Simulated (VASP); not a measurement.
Here is a VASP 6.6.1 calculation.

Contents of INCAR:

```
SYSTEM = Rb2CoO2
PREC     = Accurate       ! precision mode
ENCUT    = 520            ! plane-wave cutoff, eV
EDIFF    = 1E-6           ! SCF threshold, eV
ISMEAR   = -1             ! smearing method
SIGMA    = 0.1            ! smearing width, eV
LREAL    = .FALSE.        ! projectors in reciprocal space
LASPH    = .TRUE.         ! aspherical terms in the spheres
NELM     = 80             ! most SCF steps
ALGO     = Normal         ! electronic algorithm
ISIF     = 2              ! what is computed and relaxed
LWAVE    = .FALSE.        ! write WAVECAR
LCHARG   = .FALSE.        ! write CHGCAR
GGA      = PE             ! functional
NBANDS   = 28             ! bands
```

File KPOINTS:

```
Automatic mesh
0
G
  5 5 5
  0 0 0
```

POSCAR

```
Rb2CoO2
1.0
    0.0000000000      4.2292600000      0.0000000000
    4.2292600000      0.0000000000      0.0000000000
    2.1146300000      2.1146300000     -6.6728100000
Rb O Co
2 2 1
Direct
    0.3451000000      0.3451000000      0.3098000000
    0.6549000000      0.6549000000      0.6902000000
    0.1273000000      0.1273000000      0.7454000000
    0.8727000000      0.8727000000      0.2546000000
    0.0000000000      0.0000000000      0.0000000000
```

Potentials or basis: VASP PAW PBE potentials, release 64 (Rb_sv, O, Co).

Command:

```sh
$ cat potpaw_PBE.64/Rb_sv/POTCAR potpaw_PBE.64/O/POTCAR potpaw_PBE.64/Co/POTCAR > POTCAR
$ mpirun -np 1 vasp_std > vasp.out
```

Q: Estimate the largest force.

A: 0.578 eV/Å.

Q: What does it give for the pressure?

A: -1.1 GPa.

Q: What does it give for the band gap on the k mesh?

A: Zero (an odd number of electrons rules out a gap without spin polarisation).

Forces in eV/Å, atoms in the order of the input:
```
Rb   0.000  0.000  0.311
Rb   0.000  0.000 -0.311
O    0.000  0.000 -0.578
O    0.000  0.000  0.578
Co   0.000  0.000  0.000
```

Caveat: the run has no spin polarisation. With open d or f shells a metallic result of PBE can be an artefact of self-interaction; +U or a hybrid may open a gap.

The PBE single point behind this (5 atoms in its input) took 36 s on one MPI rank of virtual AMD Turin. The host was shared with other jobs.
